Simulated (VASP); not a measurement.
Wanted: the native input for a VASP 6.6.1 run.

```yaml
Task: single point
Functional: PBE
Potentials_or_basis: VASP PAW PBE potentials, release 64 (Ti_sv, Ru_pv, C)
Cutoff: 600 eV
k_mesh: 4 × 4 × 5
Occupations: gaussian, width 0.2 eV
Spin: no spin polarisation
Dipole_correction: no
Further_INCAR_settings: ALGO = Normal; EDIFF = 1e-06; NBANDS = 34
```

The structure of Ti2RuC3 lies in POSCAR:

```
Ti2RuC3
1.0
    2.0874773286     -5.8817751123      0.0000000000
    2.0874773286      5.8817751123      0.0000000000
    0.0000000000      0.0000000000      2.7806344800
Ti Ru C
2 1 3
Direct
    0.6657004900      0.3342995100      0.0000000000
    0.3342995100      0.6657004900      0.0000000000
    0.0000000000      0.0000000000      0.5000000000
    0.8513548305      0.1486451695      0.0000000000
    0.5000000000      0.5000000000      0.0000000000
    0.1486451695      0.8513548305      0.0000000000
```

The cell was generated, and may not be a known phase.

The input as run:

INCAR

```
SYSTEM = Ti2RuC3
PREC = Accurate
ENCUT = 600
EDIFF = 1E-6
ISMEAR = 0
SIGMA = 0.2
LREAL = .False.
LASPH = .True.
NELM = 120
ALGO = Normal
ISIF = 2
LWAVE = .False.
LCHARG = .True.
GGA = PE
LELF = .True.
LVHAR = .True.
NBANDS = 34
GGA_COMPAT = .False.
```

KPOINTS

```
regular mesh
0
Gamma
  4 4 5
  0 0 0
```

Potentials or basis: VASP PAW PBE potentials, release 64 (Ti_sv, Ru_pv, C).

Launch:

```console
$ cat potpaw_PBE.64/Ti_sv/POTCAR potpaw_PBE.64/Ru_pv/POTCAR potpaw_PBE.64/C/POTCAR > POTCAR
$ mpirun -np 1 vasp_std > vasp.out
```

It gave:

```json
{"Pressure": "0.0 GPa", "Largest force": "0.005 eV/Å", "Band gap on the k mesh": "zero (bands 25 and 26 overlap by 0.35 eV)"}
```

Caveat: the k points lie up to 0.45 Å⁻¹ apart.

Run time: 85 s on 1 thread of Intel Xeon 8481C, with other jobs on the host, peak memory 0.26 GiB.
